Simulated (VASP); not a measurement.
# MgZn3O4 (P-43m) in VASP: settings compared

The runs below take MgZn3O4 through single point, relaxation of cell and atoms, with PBE, r2SCAN.

All numbers are computed with VASP 6.6.1; they aren't measurements. Logs are shortened: lines on timing, memory, paths and dates and some standing lists are left out, and cuts for length are marked.

### Step 1. The cell of the first run

Symmetry: P-43m, No. 215, cubic system. Conventional cell: a = 4.614 Å, b = 4.614 Å, c = 4.614 Å, α = 90.00°, β = 90.00°, γ = 90.00°. Mg (site symmetry -43m) has 4 O at 1.98 Å within 2.6 Å. Within 2.7 Å of Zn (site symmetry -42m) lie 4 O at 2.00 Å. O (site symmetry 3m) has 1 Mg at 1.98 Å and 3 Zn at 2.00 Å within 2.6 Å.

### Step 2. Single point, PBE

INCAR reads:

```
  PREC = Accurate
  ENCUT = 520
  EDIFF = 1E-7
  ISMEAR = 0
  SIGMA = 0.01
  LREAL = False
  LASPH = True
  NELM = 100
  ALGO = Normal
  ISIF = 2
  LWAVE = False
  LCHARG = True
  GGA = PE
  LELF = True
  LVHAR = True
  NBANDS = 41
```

KPOINTS reads:

```
Automatic mesh
0
Gamma
  6 6 6
```

POSCAR reads:

```
MgZn3O4
1.0
    4.6135446448      0.0000000000      0.0000000000
    0.0000000000      4.6135446448      0.0000000000
    0.0000000000      0.0000000000      4.6135446448
Mg Zn O
1 3 4
Direct
    0.5000000000      0.5000000000      0.5000000000
    0.5000000000      0.0000000000      0.0000000000
    0.0000000000      0.0000000000      0.5000000000
    0.0000000000      0.5000000000      0.0000000000
    0.2516596075      0.7483403925      0.2516596075
    0.2516596075      0.2516596075      0.7483403925
    0.7483403925      0.7483403925      0.7483403925
    0.7483403925      0.2516596075      0.2516596075
```

Potentials or basis: VASP PAW PBE potentials, release 64 (Mg, Zn, O).

Run with:

```bash
> cat potpaw_PBE.64/Mg/POTCAR potpaw_PBE.64/Zn/POTCAR potpaw_PBE.64/O/POTCAR > POTCAR
> mpirun -np 1 vasp_std > vasp.out
```

OUTCAR:

```text
PREC = Accurate
   ENCUT = 520
   EDIFF = 1E-7
   ISMEAR = 0
   LREAL = False
   LASPH = True
   NELM = 100
   ISIF = 2
   GGA = PE

 ion  position               nearest neighbor table
   1  0.500  0.500  0.500-   5 1.98   6 1.98   7 1.98   8 1.98   3 3.26   4 3.26   2 3.26   2 3.26
                             4 3.26   2 3.26   3 3.26   2 3.26   3 3.26   4 3.26   4 3.26   3 3.26
   2  0.500  0.000  0.000-   5 2.00   6 2.00   7 2.00   8 2.00   1 3.26   1 3.26   1 3.26   1 3.26

   3  0.000  0.000  0.500-   5 2.00   6 2.00   7 2.00   8 2.00   1 3.26   1 3.26   1 3.26   1 3.26

   4  0.000  0.500  0.000-   5 2.00   6 2.00   7 2.00   8 2.00   1 3.26   1 3.26   1 3.26   1 3.26

   5  0.252  0.748  0.252-   1 1.98   2 2.00   3 2.00   4 2.00
   6  0.252  0.252  0.748-   1 1.98   2 2.00   3 2.00   4 2.00
   7  0.748  0.748  0.748-   1 1.98   2 2.00   3 2.00   4 2.00
   8  0.748  0.252  0.252-   1 1.98   2 2.00   3 2.00   4 2.00

  LATTYP: Found a simple cubic cell.
 ALAT       =     4.6135446448

  Lattice vectors:

 A1 = (   4.6135446448,   0.0000000000,   0.0000000000)
 A2 = (   0.0000000000,   4.6135446448,   0.0000000000)
 A3 = (   0.0000000000,   0.0000000000,   4.6135446448)

Analysis of symmetry for initial positions (statically):
=====================================================================
 Subroutine PRICEL returns:
 Original cell was already a primitive cell.

 Routine SETGRP: Setting up the symmetry group for a
 simple cubic supercell.

 Subroutine GETGRP returns: Found 24 space group operations
 (whereof 24 operations were pure point group operations)
 out of a pool of 48 trial point group operations.

The static configuration has the point symmetry T_d .

Analysis of symmetry for dynamics (positions and initial velocities):
=====================================================================
 Subroutine PRICEL returns:
 Original cell was already a primitive cell.

 Routine SETGRP: Setting up the symmetry group for a
 simple cubic supercell.

 Subroutine GETGRP returns: Found 24 space group operations
 (whereof 24 operations were pure point group operations)
 out of a pool of 48 trial point group operations.

The dynamic configuration has the point symmetry T_d .

 Subroutine INISYM returns: Found 24 space group operations
[... 106 lines left out ...]
   EDIFFG = 0.1E-05   stopping-criterion for IOM
   NSW    =      0    number of steps for IOM
   IBRION =     -1    ionic relax: 0-MD 1-quasi-New 2-CG
   NFREE  =      0    steps in history (QN), initial steepest desc. (CG)
   ISIF   =      2    stress and relaxation
   ISYM   =      2    0-nonsym 1-usesym 2-fastsym
   POTIM  = 0.5000    time-step for ionic-motion
   TEBEG  =    0.0;   TEEND  =   0.0 temperature during run
   PSTRESS=    0.0 pullay stress
   NELECT =      62.0000    total number of electrons
   NUPDOWN=      -1.0000    fix difference up-down
   EMIN   =  10.00;   EMAX   =-10.00  energy-range for DOS
   EFERMI =   0.00;   METHOD = LEGACY
   ISMEAR =     0;   SIGMA  =   0.01  broadening in eV -4-tet -1-fermi 0-gaus
   EFERMI_NEDOS =   21; number of points for ismear=-14 and -15
   IALGO  =     38    algorithm
   IMIX   =      4    mixing-type and parameters
     AMIX     =   0.40;   BMIX     =  1.00
     AMIX_MAG =   1.60;   BMIX_MAG =  1.00
  volume/ion in A,a.u.               =      12.27        82.83
  Fermi-wavevector in a.u.,A,eV,Ry     =   1.404443  2.654012 26.836935  1.972459
  Thomas-Fermi vector in A             =   2.527004
   LORBIT       =      0    0 simple, 1 ext, 2 COOP (PROOUT), +10 PAW based schemes
   GGA     = PE    functional components
   LHFCALC =     F    Hartree Fock is set to
   AEXX    =    0.0000 exact exchange contribution
   IVDW    =     0    specifies the selected vdW correction
   LEPSILON=     F    determine dielectric tensor
   LRPA    =     F    only Hartree local field effects (RPA)
 non-spin polarized calculation
 Gauss-broadening in eV      SIGMA  =   0.01
  energy-cutoff  :      520.00
  volume of cell :       98.20
 maximum number of plane-waves:      2680
 NGX is ok and might be reduce to    36
   NGX = 17   NGY = 17   NGZ = 17

 number of electron      61.9999961 magnetization

 Free energy of the ion-electron system (eV)
  ---------------------------------------------------
  ext. energy  EPLUGINS =         0.00000000
  ---------------------------------------------------
  free energy    TOTEN  =       -38.52609593 eV

  energy without entropy =      -38.52609593  energy(sigma->0) =      -38.52609593

 E-fermi :   0.9828     XC(G=0): -10.4600

 val. band max:        0.8949307332   @ k =   0.0000   0.0000   0.0000
 cond. band min:       2.1706592432   @ k =   0.0000   0.0000   0.0000
 fundamental gap:      1.2757285100
 Fermi energy:         0.9827760763

 k-point     1 :       0.0000    0.0000    0.0000
  band No.  band energies     occupation
      1     -16.4767      2.00000
      2     -15.6392      2.00000
      3     -15.6392      2.00000
      4     -15.6392      2.00000
      5      -4.5657      2.00000
      6      -4.5657      2.00000
[... 869 lines left out ...]
     40      13.5439      0.00000
     41      13.5439      0.00000

------------------------ aborting loop because EDIFF is reached ----------------------------------------

  FORCE on cell =-STRESS in cart. coord.  units (eV):
  Direction    XX          YY          ZZ          XY          YZ          ZX
  --------------------------------------------------------------------------------------
  -------------------------------------------------------------------------------------
  Total        0.3397165      0.3397165      0.3397165      0.0000000     -0.0000000      0.0000000
  in kB        5.5427214      5.5427214      5.5427214      0.0000000     -0.0000000      0.0000000
  external PRESSURE =       5.5427214 kB  Pullay stress =       0.0000000 kB

 VOLUME and BASIS-vectors are now :
 -----------------------------------------------------------------------------
  energy-cutoff  :      520.00
  volume of cell :       98.20
      direct lattice vectors                 reciprocal lattice vectors
     4.613544645  0.000000000  0.000000000     0.216753078  0.000000000  0.000000000
     0.000000000  4.613544645  0.000000000     0.000000000  0.216753078  0.000000000
     0.000000000  0.000000000  4.613544645     0.000000000  0.000000000  0.216753078

 POSITION                                       TOTAL-FORCE (eV/Angst)
 -----------------------------------------------------------------------------------
      2.30677      2.30677      2.30677        -0.000000     -0.000000     -0.000000
      2.30677      0.00000      0.00000        -0.000000     -0.000000     -0.000000
      0.00000      0.00000      2.30677        -0.000000     -0.000000     -0.000000
      0.00000      2.30677      0.00000        -0.000000     -0.000000     -0.000000
      1.16104      3.45250      1.16104         0.038628     -0.038628      0.038628
      1.16104      1.16104      3.45250         0.038628      0.038628     -0.038628
      3.45250      3.45250      3.45250        -0.038628     -0.038628     -0.038628
      3.45250      1.16104      1.16104        -0.038628      0.038628      0.038628
 -----------------------------------------------------------------------------------
    total drift:                               -0.000000     -0.000000      0.000000

  FREE ENERGIE OF THE ION-ELECTRON SYSTEM (eV)
  ---------------------------------------------------
  free  energy   TOTEN  =       -38.5260959349 eV

  energy  without entropy=      -38.5260959349  energy(sigma->0) =      -38.52609593
```

stdout:

```text
POSCAR found type information on POSCAR MgZnO
 POSCAR found :  3 types and       8 ions
 scaLAPACK will be used
 LDA part: xc-table for (Slater+PW92), standard interpolation
 POSCAR, INCAR and KPOINTS ok, starting setup
 FFT: planning ... GRIDC
 FFT: planning ... GRID_SOFT
 FFT: planning ... GRID
 WAVECAR not read
 entering main loop
```

Wall time 83 s (1 thread of Intel Xeon Platinum 8259CL at 2.50GHz (Skylake/Cascade Lake), shared host); peak memory 0.24 GiB.

Results:

* Free energy: -38.5261 eV
* Pressure: 0.6 GPa
* Largest force: 0.067 eV/Å
* Band gap on the k mesh: 1.28 eV, direct

Forces on the atoms (eV/Å):
```
Mg   0.000  0.000  0.000
Zn   0.000  0.000  0.000
Zn   0.000  0.000  0.000
Zn   0.000  0.000  0.000
O    0.039 -0.039  0.039
O    0.039  0.039 -0.039
O   -0.039 -0.039 -0.039
O   -0.039  0.039  0.039
```

Levels at points of the mesh, in eV from the valence-band top:
```csv
k point,band 27,band 28,band 29,band 30,band 31,band 32,band 33,band 34,band 35,band 36
"(0.00, 0.00, 0.00)",-1.82,-1.82,0.00,0.00,0.00,1.28,5.47,5.47,5.47,8.78
"(0.50, 0.00, 0.00)",-1.38,-1.15,-1.15,-0.61,-0.61,4.18,4.35,7.27,7.27,8.90
"(0.50, 0.50, 0.00)",-1.62,-0.72,-0.72,-0.71,-0.40,5.86,6.01,6.01,6.96,9.41
"(0.50, 0.50, 0.50)",-0.59,-0.59,-0.45,-0.45,-0.45,5.64,5.64,5.64,7.27,8.09
```

(Part 1 of 2 ends here.)
